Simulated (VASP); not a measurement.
# Al5Si4P5 (an interface model) in VASP: a series of runs, part 2 of 2

VASP 6.6.1. Earlier steps stand in the parts before.

### 4 Single point, PBEsol

Input file INCAR:

```
SYSTEM = Al5Si4P5
ALGO = Normal
EDIFF = 1E-7
ENCUT = 520
GGA = PS
ISIF = 2
ISMEAR = -1
LASPH = .TRUE.
LCHARG = .FALSE.
LREAL = Auto
LWAVE = .FALSE.
NBANDS = 76
NELM = 100
PREC = Accurate
SIGMA = 0.05
```

Input file KPOINTS:

```
k-points
0
G
  4 3 1
  0 0 0
```

Input file POSCAR:

```
Al5Si4P5
1.0
    2.7350000000     -2.7350000000      0.0000000000
    0.0000000000      0.0000000000      5.4700000000
  -19.0798820000    -19.0798820000      0.0000000000
Al Si P
10 8 10
Direct
    0.0066830000      0.0043980000      0.8548480000
    0.9884160000      0.0020130000      0.5676830000
    0.0119710000      0.0124950000      0.2815800000
    0.9872910000      0.0009210000      0.7163000000
    0.9980340000      0.9935900000      0.4274570000
    0.5139230000      0.5022990000      0.7846120000
    0.5105580000      0.5106820000      0.5005240000
    0.4792210000      0.5038240000      0.9301470000
    0.5009850000      0.4925010000      0.6413240000
    0.4868910000      0.4848170000      0.3537230000
    0.0050530000      0.9976730000      0.9984330000
    0.0074580000      0.2498370000      0.2161280000
    0.0022930000      0.9969940000      0.1388120000
    0.9949170000      0.2489950000      0.0710800000
    0.4976870000      0.4916320000      0.2133820000
    0.5091840000      0.7451680000      0.1430440000
    0.5077020000      0.4941540000      0.0710520000
    0.5116630000      0.7567510000      0.0042800000
    0.0080320000      0.2496970000      0.7857850000
    0.9936860000      0.2528060000      0.4993470000
    0.0062040000      0.2425840000      0.9265890000
    0.0045110000      0.2479220000      0.6408430000
    0.9912010000      0.2362700000      0.3563830000
    0.5017060000      0.7573350000      0.7142360000
    0.5111330000      0.7417720000      0.4283580000
    0.4948690000      0.7577730000      0.8568260000
    0.5038790000      0.7519070000      0.5697960000
    0.5002460000      0.7517850000      0.2857290000
```

Potentials or basis: VASP PAW PBE potentials, release 64 (Al, Si, P).

Started as:

```bash
$ cat potpaw_PBE.64/Al/POTCAR potpaw_PBE.64/Si/POTCAR potpaw_PBE.64/P/POTCAR > POTCAR
$ mpirun -np 1 vasp_std > vasp.out
```

OUTCAR:

```text
SYSTEM = Al5Si4P5
   EDIFF = 1E-7
   ENCUT = 520
   GGA = PS
   ISIF = 2
   ISMEAR = -1
   LASPH = .TRUE.
   LREAL = Auto
   NELM = 100
   PREC = Accurate

 ion  position               nearest neighbor table
   1  0.007  0.004  0.855-  19 2.30  26 2.32  21 2.33  26 2.40
   2  0.988  0.002  0.568-  20 2.30  27 2.32  22 2.39  27 2.42
   3  0.012  0.012  0.282-  12 2.19  23 2.36  28 2.37  28 2.44
   4  0.987  0.001  0.716-  24 2.30  19 2.32  24 2.40  22 2.44
   5  0.998  0.994  0.427-  23 2.33  25 2.33  20 2.40  25 2.42
   6  0.514  0.502  0.785-  24 2.36  19 2.36  19 2.40  26 2.40
[... 20 lines left out ...]
  27  0.504  0.752  0.570-   7 2.29   2 2.32   9 2.40   2 2.42
[... 732 lines left out ...]
  Total        2.3130523      2.5472234      0.7905663      0.5177411      2.6199571      4.5863401
  in kB        6.4915094      7.1487035      2.2186999      1.4530242      7.3528282     12.8714213
  external PRESSURE =       5.2863043 kB  Pullay stress =       0.0000000 kB

 VOLUME and BASIS-vectors are now :
 -----------------------------------------------------------------------------
  energy-cutoff  :      520.00
  volume of cell :      570.89
      direct lattice vectors                 reciprocal lattice vectors
     2.735000000 -2.735000000  0.000000000     0.182815356 -0.182815356  0.000000000
     0.000000000  0.000000000  5.470000000     0.000000000  0.000000000  0.182815356
   -19.079882000-19.079882000  0.000000000    -0.026205613 -0.026205613  0.000000000

 POSITION                                       TOTAL-FORCE (eV/Angst)
 -----------------------------------------------------------------------------------
    -16.29212    -16.32868      0.02406        -0.520988      0.034206     -0.533904
     -8.12801    -13.53464      0.01101         0.003846     -0.765467     -0.164767
     -5.33977     -5.40525      0.06835        -1.880658     -1.419350     -2.101831
    -10.96668    -16.36716      0.00504         0.980053      0.159376      0.145033
     -5.42621    -10.88545      5.43494        -0.010048     -0.591784     -0.076904
    -13.56472    -16.37588      2.74758        -0.350339     -0.016103      0.158737
[... 20 lines left out ...]
     -9.49353    -12.24975      4.11293        -0.824059     -0.063078      0.198883
     -4.08350     -6.81985      4.11226         0.870612      0.449599     -0.403840
 -----------------------------------------------------------------------------------
    total drift:                                0.003755     -0.010512     -0.002972

  FREE ENERGIE OF THE ION-ELECTRON SYSTEM (eV)
  ---------------------------------------------------
  free  energy   TOTEN  =      -153.9675748541 eV

  energy  without entropy=     -153.9673747660  energy(sigma->0) =     -153.96747481
```

OSZICAR:

```text
N       E                     dE             d eps       ncg     rms          rms(c)
DAV:   1     0.321411049513E+03    0.32141E+03   -0.42530E+04  1064   0.121E+03
DAV:   2    -0.124399126958E+03   -0.44581E+03   -0.42271E+03  1320   0.178E+02
DAV:   3    -0.157755320358E+03   -0.33356E+02   -0.32951E+02  1320   0.468E+01
DAV:   4    -0.158532263950E+03   -0.77694E+00   -0.77320E+00  1296   0.848E+00
DAV:   5    -0.158556735117E+03   -0.24471E-01   -0.24431E-01  1336   0.147E+00    0.170E+01
DAV:   6    -0.154809244699E+03    0.37475E+01   -0.56224E+00  1240   0.522E+00    0.106E+01
DAV:   7    -0.154030732075E+03    0.77851E+00   -0.43731E+00  1208   0.451E+00    0.302E+00
DAV:   8    -0.153965766524E+03    0.64966E-01   -0.41079E-01  1232   0.163E+00    0.131E+00
DAV:   9    -0.153967309951E+03   -0.15434E-02   -0.38901E-02  1296   0.571E-01    0.339E-01
DAV:  10    -0.153967210829E+03    0.99122E-04   -0.39969E-03  1232   0.168E-01    0.173E-01
DAV:  11    -0.153967511806E+03   -0.30098E-03   -0.63745E-04  1312   0.764E-02    0.698E-02
DAV:  12    -0.153967563162E+03   -0.51356E-04   -0.94859E-05  1216   0.276E-02    0.360E-02
DAV:  13    -0.153967572567E+03   -0.94059E-05   -0.99555E-06  1312   0.101E-02    0.253E-02
DAV:  14    -0.153967574352E+03   -0.17841E-05   -0.90494E-06  1320   0.860E-03    0.769E-03
DAV:  15    -0.153967574882E+03   -0.53036E-06   -0.21293E-06  1296   0.395E-03    0.625E-03
DAV:  16    -0.153967574854E+03    0.27845E-07   -0.12504E-07   728   0.116E-03
   1 F= -.15396757E+03 E0= -.15396747E+03  d E =-.200088E-03
```

Wall time 16 min (1 thread of Oxide Virtual Turin-like, shared host); peak memory 0.61 GiB.

Results:

- Free energy: -153.9676 eV
- Pressure: 0.5 GPa
- Largest force: 3.293 eV/Å
- Band gap on the k mesh: 0.67 eV (least direct gap 0.73 eV)

Forces in eV/Å, atoms in the order of the input:
```
Al  -0.521  0.034 -0.534
Al   0.004 -0.765 -0.165
Al  -1.881 -1.419 -2.102
Al   0.980  0.159  0.145
Al  -0.010 -0.592 -0.077
Al  -0.350 -0.016  0.159
Al  -0.128  0.559 -0.789
Al   0.740 -0.445  0.029
Al   0.037 -0.204  0.506
Al  -0.357 -0.653  0.286
Si   0.074 -0.353  0.620
Si   1.814  2.498  1.148
Si  -0.750 -1.164 -0.147
Si   1.103  0.305  0.232
Si  -0.126 -0.776  0.860
Si  -0.027  0.393  0.127
Si  -0.904 -0.149  0.128
Si   0.311  0.808  0.047
P    0.215  0.044  0.654
P    0.764  0.020  0.259
P   -1.090  0.031 -0.087
P   -0.438 -0.152 -0.317
P    0.141  0.238  0.274
P   -0.127  0.596 -0.538
P    0.132  0.887  0.060
P    0.347 -0.269 -0.573
P   -0.824 -0.063  0.199
P    0.871  0.450 -0.404
```

Levels at points of the mesh, in eV from the valence-band top:
```
           k point  band 53  band 54  band 55  band 56  band 57  band 58  band 59  band 60
(0.00, 0.00, 0.00)    -0.48    -0.40    -0.11     0.00     0.73     0.90     1.16     1.42
(0.50, 0.00, 0.00)    -1.97    -1.84    -1.36    -1.17     0.67     0.82     0.92     0.95
```

Caveat: the PAW data sets were made with another functional, which shifts forces and pressure a little.
